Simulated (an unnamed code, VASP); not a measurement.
This is a calculation of Te2Mo for VASP 6.6.1.

INCAR

```
  PREC = Accurate
  ENCUT = 520
  EDIFF = 1E-6
  ISMEAR = -1
  SIGMA = 0.05
  LREAL = False
  LASPH = True
  NELM = 150
  ALGO = Normal
  ISIF = 2
  LWAVE = False
  LCHARG = False
  LNONCOLLINEAR = True
  MAGMOM = 0 0 0 0 0 0 0 0 0 0 0 0 0 0 0 0 0 0
  LORBIT = 11
  LSORBIT = True
  GGA_COMPAT = False
  LORBMOM = True
  LMAXMIX = 4
  GGA = PE
  NBANDS = 68
```

File KPOINTS:

```
Automatic mesh
0
Gamma
  9 9 2
```

File POSCAR:

```
Te2Mo
1.0
    3.5644974145      0.0000000000      0.0000000000
   -1.7822487073      3.0869453127      0.0000000000
    0.0000000000      0.0000000000     14.1574842452
Te Mo
4 2
Direct
    0.6666666667      0.3333333333      0.3790000000
    0.3333333333      0.6666666667      0.8790000000
    0.6666666667      0.3333333333      0.1210000000
    0.3333333333      0.6666666667      0.6210000000
    0.6666666667      0.3333333333      0.7500000000
    0.3333333333      0.6666666667      0.2500000000
```

Potentials or basis: VASP PAW PBE potentials, release 64 (Te, Mo_sv).

Command:

```console
$ cat potpaw_PBE.64/Te/POTCAR potpaw_PBE.64/Mo_sv/POTCAR > POTCAR
$ mpirun -np 1 vasp_ncl > vasp.out
```

Question: Translate it to the unnamed code. Potentials there: unnamed-code PAW.

Answer: As run (the cutoff follows the program's own potentials):

Contents of input.yaml:

```yaml
crystal:
  lattice:
    - [3.5644974145, 0.0, 0.0]
    - [-1.7822487073, 3.0869453127, 0.0]
    - [0.0, 0.0, 14.1574842452]
  atoms:
    - { symbol: Te, position: [0.6666666667, 0.3333333333, 0.379] }
    - { symbol: Te, position: [0.3333333333, 0.6666666667, 0.879] }
    - { symbol: Te, position: [0.6666666667, 0.3333333333, 0.121] }
    - { symbol: Te, position: [0.3333333333, 0.6666666667, 0.621] }
    - { symbol: Mo, position: [0.6666666667, 0.3333333333, 0.75] }
    - { symbol: Mo, position: [0.3333333333, 0.6666666667, 0.25] }
hamiltonian:
  xc: pbe
  pseudopotentials: { kind: paw_fr }
magnetization:
  noncollinear: true
  spin_orbit: true
kpoints:
  mp_grid: { grid: [9, 9, 2] }
scf:
  occupations: { method: fermi_dirac, width: 0.05 }
output:
  forces: true
  stress: true
  eigenvalues: true
```

Potentials or basis: unnamed-code PAW.

The run is started by

```sh
$ dft run input.yaml --threads 2 --pin off --max-ram 5120MiB --backend cpu --events-out ev --progress --plain --runs-dir out
```

Both were run:

|  | VASP | unnamed code | unnamed code less VASP |
| --- | --- | --- | --- |
| pressure (GPa) | -0.8 | -0.8 | -0.02 |
| traceless stress, the component that is largest in VASP (GPa) | -0.12 | -0.17 | -0.053 |
| rms of the force components (eV/Å) | 0.145 | 0.154 | +0.0084 |

Atom by atom the forces differ by 0.008 eV/Å (rms over components). VASP's potentials hold 52 valence electrons a cell and the unnamed code's 92, so a difference there can come from the potentials and not from the codes.

Noted on the unnamed code's run: odd divisions of the mesh miss points on the zone boundary, where band edges often lie, so the gap on the mesh can be too wide.

Time and hardware:

- unnamed code: 49 s of wall time on 2 threads of an Arm Neoverse V1, started by `dft run input.yaml --threads 2 --pin off --max-ram 5120MiB --backend cpu --events-out ev --progress --plain --runs-dir out`.

Each run was timed once on a shared host, so it is rough. A run may also have computed things that aren't shown. The unnamed code was a development build.
